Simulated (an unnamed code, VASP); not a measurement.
**CdI2 in VASP and in the unnamed code**

```
CELL_PARAMETERS angstrom
4.15736 0.00000 0.00000
-2.07868 3.60038 0.00000
0.00000 0.00000 6.71898
ATOMIC_POSITIONS crystal
I 0.66667 0.33333 0.75080
I 0.33333 0.66667 0.24920
Cd 0.00000 0.00000 0.00000
```

Change from the starting cell: volume scaled by 0.94.

Alike in both runs: task single point; functional PBE; k mesh 7 × 7 × 4; occupations fermi-dirac, width 0.05 eV; no spin polarisation.

|  | VASP | unnamed code |
| --- | --- | --- |
| version | VASP 6.6.1 | unnamed code |
| potentials or method | VASP PAW PBE potentials, release 64 (I, Cd), cutoff 500 eV | all-electron LAPW, scalar-relativistic |

```csv
,VASP,unnamed code,unnamed code less VASP
gap on the k mesh at the Fermi level (eV),2.46,2.47,+0.010
least direct gap on the mesh (eV),2.78,2.79,+0.008
pressure (GPa),4.7,4.6,-0.15
"traceless stress, the component that is largest in VASP (GPa)",-0.06,-0.05,+0.013
rms of the force components (eV/Å),0.252,0.239,-0.0124
```

Atom by atom the forces differ by 0.012 eV/Å (rms over components). The unnamed code ran all-electron here, and VASP with PAW potentials.

Spin-orbit coupling is off throughout.

Run times:

- unnamed code: 19 s of wall time on 2 threads of an AMD EPYC 7R43 (Zen 3), started by `dft run input.yaml --threads 2 --pin off --max-ram 6144MiB --backend cpu --events-out ev --progress --plain --runs-dir out`.

Each run was timed once on a shared host, so it is rough. A run may also have computed things that aren't shown. The unnamed code was a development build. These times show the scale of the cost.
